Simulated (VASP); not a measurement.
Wanted: the native input for a VASP 6.6.1 run.

```
Task                   : single point
Functional             : PBE
Potentials or basis    : VASP PAW PBE potentials, release 64 (Ho_3, Hg, F), 4f in core
Cutoff                 : 600 eV
k mesh                 : 6 × 6 × 12
Occupations            : gaussian, width 0.1 eV
Spin                   : no spin polarisation
Dipole correction      : no
Further INCAR settings : ALGO = Normal; EDIFF = 1e-06; NBANDS = 34
```

The structure of HoHgF4 lies in POSCAR:

```
HoHgF4
1.0
    4.0557289581     -4.3380905662      0.0000000000
    4.0557289581      4.3380905662      0.0000000000
    0.0000000000      0.0000000000      3.4735189118
Ho Hg F
1 1 4
Direct
    0.0000000000      0.0000000000      0.0000000000
    0.5000000000      0.5000000000      0.5000000000
    0.7361052887      0.7361052887      0.0000000000
    0.8446372947      0.1553627053      0.5000000000
    0.1553627053      0.8446372947      0.5000000000
    0.2638947113      0.2638947113      0.0000000000
```

The cell was generated, and may not be a known phase.

One way to write it, as run:

INCAR

```
PREC     = Accurate       # precision mode
ENCUT    = 600            # plane-wave cutoff, eV
EDIFF    = 1E-6           # SCF threshold, eV
ISMEAR   = 0              # smearing method
SIGMA    = 0.1            # smearing width, eV
LREAL    = F              # projectors in reciprocal space
LASPH    = T              # aspherical terms in the spheres
NELM     = 200            # most SCF steps
ALGO     = Normal         # electronic algorithm
ISIF     = 2              # what is computed and relaxed
LWAVE    = F              # write WAVECAR
LCHARG   = F              # write CHGCAR
GGA      = PE             # functional
NBANDS   = 34             # bands
GGA_COMPAT= F            
LMAXMIX  = 6              # l up to which the mixer works
```

KPOINTS

```
regular mesh
0
Gamma
  6 6 12
```

Potentials or basis: VASP PAW PBE potentials, release 64 (Ho_3, Hg, F), 4f in core.

Command:

```bash
$ cat potpaw_PBE.64/Ho_3/POTCAR potpaw_PBE.64/Hg/POTCAR potpaw_PBE.64/F/POTCAR > POTCAR
$ mpirun -np 1 vasp_std > vasp.out
```

It gave:

The pressure is 0.6 GPa. The largest force is 0.153 eV/Å and the band gap on the k mesh is zero (an odd number of electrons rules out a gap without spin polarisation).

Caveat: spin-orbit coupling is left out, which moves the levels of the heavy elements; the 4f electrons are frozen in the core, so they carry no moment and show no levels; an odd number of electrons without spin polarisation forces a metal; a magnetic or distorted state may lie lower; the run has no spin polarisation.

It took 2.7 min on 1 thread of Intel(R) Xeon(R) 6975P-C (Granite Rapids) (shared host), peak memory 0.54 GiB.
